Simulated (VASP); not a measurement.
Here is a VASP 6.6.1 calculation.

The input INCAR:

```
PREC = Accurate
ENCUT = 520
EDIFF = 1E-7
ISMEAR = -1
SIGMA = 0.05
LREAL = F
LASPH = T
NELM = 150
ALGO = Normal
ISIF = 2
LWAVE = F
LCHARG = T
LNONCOLLINEAR = T
MAGMOM = 0.5 0 0 0 0 0
LORBIT = 11
GGA = B5
ALDAX = 1.0
AGGAX = 1.0
AGGAC = 1.0
ALDAC = 0.0
IVDW = 12
VDW_S6 = 1.0
VDW_S8 = 2.6996
VDW_A1 = 0.4298
VDW_A2 = 4.2359
LVHAR = T
NBANDS = 28
```

File KPOINTS:

```
Automatic mesh
0
Gamma
  9 9 9
```

The input POSCAR:

```
SrO
1.0
    0.0000000000      2.5316160185      2.5316160185
    2.5316160185      0.0000000000      2.5316160185
    2.5316160185      2.5316160185      0.0000000000
Sr O
1 1
Direct
    0.5000000000      0.5000000000      0.5000000000
    0.0000000000      0.0000000000      0.0000000000
```

Potentials or basis: VASP PAW PBE potentials, release 64 (Sr_sv, O).

Launch:

```sh
$ cat potpaw_PBE.64/Sr_sv/POTCAR potpaw_PBE.64/O/POTCAR > POTCAR
$ mpirun -np 1 vasp_ncl > vasp.out
```

Question: Predict the dispersion energy per atom.

Answer: -0.615 eV.

Question: Predict the band gap on the k mesh.

Answer: 3.42 eV (least direct gap 3.48 eV).

Question: Predict the pressure.

Answer: 5.5 GPa.

Question: Estimate the net moment.

Answer: 0.00 μB per cell.

Moments on the atoms (μB; x, y, z):
```
Sr  0.00 0.00 0.00
O   0.00 0.00 0.00
```

Caveat: three body term missing; the cell stands under pressure; the PAW data sets were made with another functional, which shifts forces and pressure a little; an odd mesh through Γ misses points on the zone boundary, where band edges can lie.

The BLYP+D3(BJ) single point behind this (2 atoms in its input) took 3.4 min (wall time) on one MPI rank of Intel Xeon 6975P-C (Granite Rapids). The host was shared with other jobs, which can slow a run.
